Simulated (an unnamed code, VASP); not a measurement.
**Sb in VASP and in the unnamed code**

Contents of INCAR:

```
PREC = Accurate
ENCUT = 400
EDIFF = 1E-6
ISMEAR = 0
SIGMA = 0.04
LREAL = False
LASPH = True
NELM = 120
ALGO = Normal
ISIF = 2
LWAVE = False
LCHARG = True
LDIPOL = True
IDIPOL = 3
DIPOL = 0.5 0.5 0.653
GGA = PS
IVDW = 13
LELF = True
LVHAR = True
LVACPOTAV = True
NBANDS = 24
GGA_COMPAT = False
NELMDL = -8
```

The input KPOINTS:

```
regular mesh
0
Gamma
  6 6 1
```

Contents of POSCAR:

```
Sb
1.0
    6.9415999485      0.0000000000      0.0000000000
   -3.4707999743      6.0116018983      0.0000000000
    0.0000000000      0.0000000000     23.4900000000
Sb
6
Direct
    0.5000000000      0.3333330000      0.6182891645
    0.1567912596      0.6588214970      0.6180339295
    0.8240853147      0.9891118382      0.6179023488
    0.1627339294     -0.0031083071      0.6872971332
    0.8277622571      0.3238083232      0.6885350189
    0.4902700563      0.6604542200      0.6887408544
```

Input for the unnamed code:

```yaml
crystal:
  lattice:
    - [6.9415999485, 0.0, 0.0]
    - [-3.4707999743, 6.0116018983, 0.0]
    - [0.0, 0.0, 23.49]
  atoms:
    - { symbol: Sb, position: [0.5, 0.333333, 0.6182891645] }
    - { symbol: Sb, position: [0.1567912596, 0.658821497, 0.6180339295] }
    - { symbol: Sb, position: [0.8240853147, 0.9891118382, 0.6179023488] }
    - { symbol: Sb, position: [0.1627339294, -0.0031083071, 0.6872971332] }
    - { symbol: Sb, position: [0.8277622571, 0.3238083232, 0.6885350189] }
    - { symbol: Sb, position: [0.4902700563, 0.66045422, 0.6887408544] }
basis:
  ecutwfc: 420
kpoints:
  mp_grid: { grid: [6, 6, 1] }
hamiltonian:
  xc: pbesol
  dispersion: d4
  pseudopotentials: { kind: paw, paw: { folder: soft_1 } }
scf:
  occupations: { method: gaussian, width: 0.04 }
  n_extra_bands: 8
  max_iter: 160
output:
  forces: true
  eigenvalues: true
  write_density: true
  write_potential: true
  elf: true
  volumetric_format: npy
efield:
  axis: 3
  dipole_correction: true
```

Alike in both runs: task single point; functional PBEsol; dispersion D4; k mesh 6 × 6 × 1; occupations gaussian, width 0.04 eV; no spin polarisation.

|  | VASP | unnamed code |
| --- | --- | --- |
| version | VASP 6.6.1 | unnamed code |
| potentials or method | VASP PAW PBE potentials, release 64 (Sb) | scalar-relativistic, plane waves, PAW |
| plane-wave cutoff (eV) | 400 | 420 |
| valence electrons in the cell | 30 | 90 |

The unnamed code gave:

| Quantity | Value |
| --- | --- |
| gap on the k mesh at the Fermi level (eV) | 1.03 |
| least direct gap on the mesh (eV) | 1.12 |
| rms of the force components (eV/Å) | 0.036 |

Question: What did VASP give for the same quantities?

Answer: gap on the k mesh at the Fermi level (eV): 1.04; least direct gap on the mesh (eV): 1.15; rms of the force components (eV/Å): 0.073.

VASP's potentials were made for PBE, not for PBEsol, and the unnamed code warns of the same on its side. Atom by atom the forces differ by 0.070 eV/Å (rms over components). VASP's potentials hold 30 valence electrons a cell and the unnamed code's 90, so a difference there can come from the potentials and not from the codes.

Spin-orbit coupling is off throughout.

How long it took:

- unnamed code: 14 s of wall time on 4 threads of an Intel Xeon 6975P-C (Granite Rapids), started by `dft run input.yaml --threads 4 --pin off --max-ram 11264MiB --backend cpu --events-out ev --progress --plain --runs-dir out`.

Each run was timed once on a shared host, so it is rough. A time includes anything else that the run computed. The unnamed code was a development build.
